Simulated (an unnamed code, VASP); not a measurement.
# Two plane-wave programs on Mg3CdS2

File INCAR:

```
SYSTEM = Mg3CdS2
PREC = Accurate
ENCUT = 600
EDIFF = 1E-7
ISMEAR = 0
SIGMA = 0.1
LREAL = .FALSE.
LASPH = .TRUE.
NELM = 120
ALGO = Normal
ISIF = 3
LWAVE = .FALSE.
LCHARG = .FALSE.
GGA = PE
IBRION = 2
NSW = 100
EDIFFG = -0.01
GGA_COMPAT = .FALSE.
NELMIN = 4
```

KPOINTS

```
regular mesh
0
G
  12 12 4
  0 0 0
```

The input POSCAR:

```
Mg3CdS2
1.0
    3.6585488220      0.0000000000      0.0000000000
   -1.8292744110      3.1683962209      0.0000000000
    0.0000000000      0.0000000000     11.1680321086
Mg Cd S
3 1 2
Direct
    0.6666666667      0.3333333333      0.6161230233
    0.3333333333      0.6666666667      0.3420074163
    0.0000000000      0.0000000000      0.0708305733
    0.0000000000      0.0000000000      0.8224339913
    0.0000000000      0.0000000000      0.4753280282
    0.6666666667      0.3333333333      0.2018672876
```

Input for the unnamed code:

```yaml
crystal:
  lattice:
    - [3.658548822, 0.0, 0.0]
    - [-1.829274411, 3.1683962209, 0.0]
    - [0.0, 0.0, 11.1680321086]
  atoms:
    - { symbol: Mg, position: [0.6666666667, 0.3333333333, 0.6161230233] }
    - { symbol: Mg, position: [0.3333333333, 0.6666666667, 0.3420074163] }
    - { symbol: Mg, position: [0.0, 0.0, 0.0708305733] }
    - { symbol: Cd, position: [0.0, 0.0, 0.8224339913] }
    - { symbol: S, position: [0.0, 0.0, 0.4753280282] }
    - { symbol: S, position: [0.6666666667, 0.3333333333, 0.2018672876] }
basis:
  ecutwfc: 420
kpoints:
  mp_grid: { grid: [12, 12, 4] }
hamiltonian:
  xc: pbe
scf:
  occupations: { method: gaussian, width: 0.1 }
output:
  forces: true
  stress: true
  eigenvalues: true
relax:
  adjacent_minimum: "off"
  f_tol: 0.01
  max_steps: 80
  cell: { stress_tol: 0.05 }
```

Alike in both runs: task relaxation of cell and atoms; functional PBE; k mesh 12 × 12 × 4; occupations gaussian, width 0.1 eV; no spin polarisation.

|  | VASP | unnamed code |
| --- | --- | --- |
| version | VASP 6.6.1 | unnamed code |
| potentials or method | VASP PAW PBE potentials, release 64 (Mg, Cd, S) | scalar-relativistic, plane waves, PAW |
| plane-wave cutoff (eV) | 600 | 420 |
| valence electrons in the cell | 30 | 62 |

VASP gave:

| Item | Value |
| --- | --- |
| gap on the k mesh at the Fermi level, each at its own relaxed structure (eV) | none |
| relaxed volume (Å³/atom) | 21.44 |
| relaxed length of the cell vector where the two differ most in proportion (Å) | 3.641 |

Q: Which values does the unnamed code return?

A: gap on the k mesh at the Fermi level, each at its own relaxed structure (eV): none; relaxed volume (Å³/atom): 21.51; relaxed length of the cell vector where the two differ most in proportion (Å): 3.645.

A gap of «none» marks a metal or a gap that the smearing closes. VASP's potentials hold 30 valence electrons a cell and the unnamed code's 62, so a difference there can come from the potentials and not from the codes.

Run times:

- unnamed code: 68 s of wall time on 1 thread of an Intel Xeon 6975P-C (Granite Rapids), started by `dft run input.yaml --threads 1 --pin off --max-ram 2560MiB --backend cpu --events-out ev --progress --plain --runs-dir out`.

Each time is that of a single run on a host shared with other jobs, which can slow it. The unnamed code's time covers its whole relaxation, of 5 steps. The unnamed code was a development build. These times show the scale of the cost.
